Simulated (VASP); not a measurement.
Input of a VASP 6.6.1 run:

The input INCAR:

```
PREC = Accurate ; ENCUT = 840
EDIFF = 1E-6 ; ISMEAR = 1
SIGMA = 0.0138 ; LREAL = False
LASPH = True ; NELM = 120
ALGO = Normal ; ISIF = 2
LWAVE = False ; LCHARG = False
GGA = PE ; NBANDS = 15
GGA_COMPAT = False
```

File KPOINTS:

```
regular mesh
0
Gamma
  7 7 7
```

POSCAR

```
MgO
1.0
    0.0000000000      2.1417602800      2.1417602800
    2.1417602800      0.0000000000      2.1417602800
    2.1417602800      2.1417602800      0.0000000000
Mg O
1 1
Direct
    0.0000000000      0.0000000000      0.0000000000
    0.5000000000      0.5000000000      0.5000000000
```

Potentials or basis: VASP PAW PBE potentials, release 64 (Mg_sv, O).

Launch:

```bash
$ cat potpaw_PBE.64/Mg_sv/POTCAR potpaw_PBE.64/O/POTCAR > POTCAR
$ mpirun -np 1 vasp_std > vasp.out
```

Task: Estimate the band gap on the k mesh.

Result: 4.27 eV.

Task: Estimate the pressure.

Result: -3.0 GPa.

As with any semilocal functional, this PBE gap is likely too small.

Run time: the PBE single point behind this (2 atoms in its input) needed 6.1 s on one MPI rank of Intel Xeon 6975P-C (Granite Rapids). The host was shared with other jobs, which can slow a run.
